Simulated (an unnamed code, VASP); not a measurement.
# One calculation of Zr3TiGe8, two programs

```
CELL_PARAMETERS angstrom
0.00000 0.00000 5.23794
4.47259 -4.56609 0.00000
4.47259 4.56609 0.00000
ATOMIC_POSITIONS crystal
Zr 0.00000 0.00000 0.00000
Zr 0.24881 0.50000 0.00000
Zr 0.75119 0.00000 0.50000
Ti 0.50000 0.50000 0.50000
Ge 0.50000 0.83320 0.83320
Ge 0.00000 0.33904 0.33904
Ge 0.50000 0.16680 0.16680
Ge 0.00000 0.66096 0.66096
Ge 0.74505 0.65986 0.17019
Ge 0.25495 0.17019 0.65986
Ge 0.74505 0.34014 0.82981
Ge 0.25495 0.82981 0.34014
```

Alike in both runs: task single point; functional PBE; k mesh 4 × 4 × 4; occupations gaussian, width 0.2 eV; no spin polarisation.

```csv
,VASP,unnamed code
version,VASP 6.6.1,unnamed code
potentials or method,"VASP PAW PBE potentials, release 64 (Zr_sv, Ti_sv, Ge_d)","scalar-relativistic, plane waves, PAW"
plane-wave cutoff (eV),500,420
valence electrons in the cell,160,160
```

```tsv
	VASP	unnamed code	unnamed code less VASP
gap on the k mesh at the Fermi level (eV)	none	none	-
pressure (GPa)	0.0	-0.1	-0.06
traceless stress, the component that is largest in VASP (GPa)	-0.82	-0.81	+0.010
rms of the force components (eV/Å)	0.020	0.020	-0.0001
```

Atom by atom the forces differ by 0.000 eV/Å (rms over components). A gap of «none» marks a metal or a gap that the smearing closes.

Time and hardware:

|  | VASP | unnamed code |
| --- | --- | --- |
| wall time | not given | 6.2 s |
| run on | 1 core | 4 threads |
| processor | virtual AMD Turin | Intel Xeon Platinum 8488C (Sapphire Rapids) |
| launch command | `mpirun -np 1 vasp_std > vasp.out` | `dft run input.yaml --threads 4 --pin off --max-ram 8192MiB --backend cpu --events-out ev --progress --plain --runs-dir out` |

Each time is that of a single run on a host shared with other jobs, which can slow it. A time includes anything else that the run computed. The unnamed code was a development build.
